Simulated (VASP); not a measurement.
# MgS (Fm-3m) in VASP: further runs, part 2 of 2

VASP 6.6.1.

### 3 Single point, r2SCANh

The input, POSCAR:

```
MgS
1.0
    0.0000000000      2.6015177399      2.6015177399
    2.6015177399      0.0000000000      2.6015177399
    2.6015177399      2.6015177399      0.0000000000
Mg S
1 1
Direct
    0.0000000000      0.0000000000      0.0000000000
    0.5000000000      0.5000000000      0.5000000000
```

The input, INCAR.step1:

```
SYSTEM = MgS
ALGO     = Normal         ! electronic algorithm
EDIFF    = 1E-5           ! SCF threshold, eV
ENCUT    = 520            ! plane-wave cutoff, eV
GGA      = PE             ! functional
ISIF     = 2              ! what is computed and relaxed
ISMEAR   = 0              ! smearing method
LASPH    = .True.         ! aspherical terms in the spheres
LREAL    = .False.        ! projectors in reciprocal space
LWAVE    = .True.         ! write WAVECAR
NBANDS   = 11             ! bands
NELM     = 80             ! most SCF steps
PREC     = Accurate       ! precision mode
SIGMA    = 0.01           ! smearing width, eV
```

The input, INCAR.step2:

```
SYSTEM = MgS
AEXX     = 0.1            ! exact-exchange fraction
ALGO     = Normal         ! electronic algorithm
EDIFF    = 1E-6           ! SCF threshold, eV
ENCUT    = 520            ! plane-wave cutoff, eV
ISIF     = 2              ! what is computed and relaxed
ISMEAR   = 0              ! smearing method
ISTART   = 1            
LASPH    = .True.         ! aspherical terms in the spheres
LCHARG   = .True.         ! write CHGCAR
LELF     = .True.         ! ELF
LHFCALC  = .True.         ! exact exchange
LMIXTAU  = .True.       
LREAL    = .False.        ! projectors in reciprocal space
LVHAR    = .True.       
LWAVE    = .False.        ! write WAVECAR
METAGGA  = R2SCAN         ! meta-GGA
NBANDS   = 11             ! bands
NELM     = 80             ! most SCF steps
PREC     = Accurate       ! precision mode
PRECFOCK = Normal       
SIGMA    = 0.01           ! smearing width, eV
```

The input, KPOINTS:

```
k-points
0
Gamma
  6 6 6
  0 0 0
```

Potentials or basis: VASP PAW PBE potentials, release 64 (Mg, S).

The run is started by

```console
cat potpaw_PBE.64/Mg/POTCAR potpaw_PBE.64/S/POTCAR > POTCAR
cp INCAR.step1 INCAR
mpirun -np 1 vasp_std > vasp.out
cp INCAR.step2 INCAR
mpirun -np 1 vasp_std > vasp.out
```

OUTCAR:

```text
SYSTEM = MgS
   AEXX = 0.1
   EDIFF = 1E-6
   ENCUT = 520
   ISIF = 2
   ISMEAR = 0
   ISTART = 1
   LASPH = .True.
   LHFCALC = .True.
   LREAL = .False.
   METAGGA = R2SCAN
   NELM = 80
   PREC = Accurate
   PRECFOCK = Normal

 ion  position               nearest neighbor table
   1  0.000  0.000  0.000-   2 2.60   2 2.60   2 2.60   2 2.60   2 2.60   2 2.60
   2  0.500  0.500  0.500-   1 2.60   1 2.60   1 2.60   1 2.60   1 2.60   1 2.60

  LATTYP: Found a face centered cubic cell.
 ALAT       =     5.2030354798

  Lattice vectors:

 A1 = (   0.0000000000,   2.6015177399,   2.6015177399)
 A2 = (   2.6015177399,   0.0000000000,   2.6015177399)
 A3 = (   2.6015177399,   2.6015177399,   0.0000000000)

Analysis of symmetry for initial positions (statically):
=====================================================================
 Subroutine PRICEL returns:
 Original cell was already a primitive cell.

 Routine SETGRP: Setting up the symmetry group for a
 face centered cubic supercell.

 Subroutine GETGRP returns: Found 48 space group operations
 (whereof 48 operations were pure point group operations)
 out of a pool of 48 trial point group operations.

The static configuration has the point symmetry O_h .

Analysis of symmetry for dynamics (positions and initial velocities):
=====================================================================
 Subroutine PRICEL returns:
 Original cell was already a primitive cell.

 Routine SETGRP: Setting up the symmetry group for a
 face centered cubic supercell.

 Subroutine GETGRP returns: Found 48 space group operations
 (whereof 48 operations were pure point group operations)
 out of a pool of 48 trial point group operations.

The dynamic configuration has the point symmetry O_h .

 Subroutine INISYM returns: Found 48 space group operations
 (whereof 48 operations are pure point group operations),
 and found     1 'primitive' translations

----------------------------------------------------------------------------------------

                                     Primitive cell

  volume of cell :      35.2136

  direct lattice vectors                    reciprocal lattice vectors
     0.000000000  2.601517740  2.601517740    -0.192195499  0.192195499  0.192195499
     2.601517740  0.000000000  2.601517740     0.192195499 -0.192195499  0.192195499
     2.601517740  2.601517740  0.000000000     0.192195499  0.192195499 -0.192195499

  length of vectors
     3.679101671  3.679101671  3.679101671     0.332892369  0.332892369  0.332892369

  position of ions in fractional coordinates (direct lattice)
     0.000000000  0.000000000  0.000000000
     0.500000000  0.500000000  0.500000000

  ion indices of the primitive-cell ions
   primitive index   ion index
                 1           1
                 2           2

----------------------------------------------------------------------------------------

 KPOINTS: k-points

Automatic generation of k-mesh.
 Grid dimensions read from file:
 generate k-points for:    6    6    6

 Generating k-lattice:

  Cartesian coordinates                     Fractional coordinates (reciprocal lattice)
[... 38 lines left out ...]
   ions per type =               1   1
   NGX,Y,Z   is equivalent  to a cutoff of  12.65, 12.65, 12.65 a.u.
   NGXF,Y,Z  is equivalent  to a cutoff of  25.30, 25.30, 25.30 a.u.
 SYSTEM =  MgS
   PREC   = accura    normal or accurate (medium, high low for compatibility)
   ISTART =      1    job   : 0-new  1-cont  2-samecut
   ICHARG =      0    charge: 1-file 2-atom 10-const
   ISPIN  =      1    spin polarized calculation?
   LNONCOLLINEAR =      F non collinear calculations
   LSORBIT =      F    spin-orbit coupling
   LASPH  =      T    aspherical Exc in radial PAW
   ENCUT  =  520.0 eV  38.22 Ry    6.18 a.u.   6.84  6.84  6.84*2*pi/ulx,y,z
   NELM   =     80;   NELMIN=  2; NELMDL=  0     # of ELM steps
   EDIFF  = 0.1E-05   stopping-criterion for ELM
   LREAL  =      F    real-space projection
   EDIFFG = 0.1E-04   stopping-criterion for IOM
   NSW    =      0    number of steps for IOM
   IBRION =     -1    ionic relax: 0-MD 1-quasi-New 2-CG
   NFREE  =      0    steps in history (QN), initial steepest desc. (CG)
   ISIF   =      2    stress and relaxation
   ISYM   =      3    0-nonsym 1-usesym 2-fastsym
   POTIM  = 0.5000    time-step for ionic-motion
   TEBEG  =    0.0;   TEEND  =   0.0 temperature during run
   PSTRESS=    0.0 pullay stress
   NELECT =       8.0000    total number of electrons
   NUPDOWN=      -1.0000    fix difference up-down
   EMIN   =  10.00;   EMAX   =-10.00  energy-range for DOS
   EFERMI =   0.00;   METHOD = LEGACY
   ISMEAR =     0;   SIGMA  =   0.01  broadening in eV -4-tet -1-fermi 0-gaus
   EFERMI_NEDOS =   21; number of points for ismear=-14 and -15
   IALGO  =     38    algorithm
   IMIX   =      1    mixing-type and parameters
     AMIX     =   0.40;   BMIX     =  1.00
     AMIX_MAG =   1.60;   BMIX_MAG =  1.00
  volume/ion in A,a.u.               =      17.61       118.82
  Fermi-wavevector in a.u.,A,eV,Ry     =   0.998929  1.887702 13.576703  0.997860
  Thomas-Fermi vector in A             =   2.131185
   LORBIT       =      0    0 simple, 1 ext, 2 COOP (PROOUT), +10 PAW based schemes
   METAGGA = R2SCAN    functional components
   LHFCALC =     T    Hartree Fock is set to
   PRECFOCK=normal    Normal, Fast or Accurate (Low or Medium for compatibility)
   ENCUT4O =  -1.0   cutoff for four orbital integrals eV
   NKREDX  =     1    reduce k-point grid by
   NKREDY  =     1    reduce k-point grid by
   NKREDZ  =     1    reduce k-point grid by
   AEXX    =    0.1000 exact exchange contribution
   HFSCREEN=    0.0000 screening length (either q_TF or 0.3 A-1)
   HFSCREENC=   0.0000 screening length for correlation (either q_TF or 0.3 A-1)
   ENCUTFOCK=  -1.0 apply spherical cutoff to Coloumb kernel
   IVDW    =     0    specifies the selected vdW correction
   LEPSILON=     F    determine dielectric tensor
   LRPA    =     F    only Hartree local field effects (RPA)
 non-spin polarized calculation
 Gauss-broadening in eV      SIGMA  =   0.01
  energy-cutoff  :      520.00
  volume of cell :       35.21
 maximum number of plane-waves:       960
  NGX = 24; NGY = 24; NGZ = 24

 number of electron       8.0000000 magnetization

 Free energy of the ion-electron system (eV)
  ---------------------------------------------------
  ext. energy  EPLUGINS =         0.00000000
  ---------------------------------------------------
  free energy    TOTEN  =       -15.57009483 eV

  energy without entropy =      -15.57009483  energy(sigma->0) =      -15.57009483

 E-fermi :   3.2212     XC(G=0):  -9.2104

 val. band max:        3.1222700346   @ k =   0.0000   0.0000   0.0000
 cond. band min:       7.1436331120   @ k =   0.5000   0.5000   0.0000
 fundamental gap:      4.0213630774
 Fermi energy:         3.2212284305

 k-point     1 :       0.0000    0.0000    0.0000
  band No.  band energies     occupation
      1     -10.5193      2.00000
      2       3.1223      2.00000
      3       3.1223      2.00000
      4       3.1223      2.00000
      5       8.3158      0.00000
      6      12.3266      0.00000
      7      12.3266      0.00000
      8      12.3266      0.00000
      9      14.8217      0.00000
     10      14.8217      0.00000
     11      17.2858      0.00000
[... 197 lines left out ...]
 k-point    16 :      -0.3333    0.5000    0.1667
  band No.  band energies     occupation
      1      -8.7058      2.00000
      2      -0.8432      2.00000
      3       0.4012      2.00000
      4       0.8382      2.00000
      5       8.8018      0.00000
      6      10.5615      0.00000
      7      13.7662      0.00000
      8      14.4393      0.00000
      9      18.8446      0.00000
     10      20.0413      0.00000
     11      20.3654      0.00000

------------------------ aborting loop because EDIFF is reached ----------------------------------------

  FORCE on cell =-STRESS in cart. coord.  units (eV):
  Direction    XX          YY          ZZ          XY          YZ          ZX
  --------------------------------------------------------------------------------------
  -------------------------------------------------------------------------------------
  Total       -0.1713261     -0.1713261     -0.1713261     -0.0000000      0.0000000      0.0000000
  in kB       -7.7951353     -7.7951353     -7.7951353     -0.0000000      0.0000000      0.0000000
  external PRESSURE =      -7.7951353 kB  Pullay stress =       0.0000000 kB

 VOLUME and BASIS-vectors are now :
 -----------------------------------------------------------------------------
  energy-cutoff  :      520.00
  volume of cell :       35.21
      direct lattice vectors                 reciprocal lattice vectors
     0.000000000  2.601517740  2.601517740    -0.192195499  0.192195499  0.192195499
     2.601517740  0.000000000  2.601517740     0.192195499 -0.192195499  0.192195499
     2.601517740  2.601517740  0.000000000     0.192195499  0.192195499 -0.192195499

 POSITION                                       TOTAL-FORCE (eV/Angst)
 -----------------------------------------------------------------------------------
      0.00000      0.00000      0.00000        -0.000000     -0.000000     -0.000000
      2.60152      2.60152      2.60152         0.000000      0.000000      0.000000
 -----------------------------------------------------------------------------------
    total drift:                                0.000000      0.000000      0.000000

  FREE ENERGIE OF THE ION-ELECTRON SYSTEM (eV)
  ---------------------------------------------------
  free  energy   TOTEN  =       -15.5700948252 eV

  energy  without entropy=      -15.5700948252  energy(sigma->0) =      -15.57009483
```

Wall time 15 min (1 thread of Intel Xeon Platinum 8375C at 2.90GHz (Ice Lake), shared host); peak memory 0.18 GiB.

What came out:

```yaml
Free_energy: -15.5701 eV
Pressure: -0.8 GPa
Band_gap_on_the_k_mesh: 4.02 eV (least direct gap 5.19 eV)
```

Caveat: the PAW data sets were made with another functional, which shifts forces and pressure a little. A k mesh can miss the band edges.
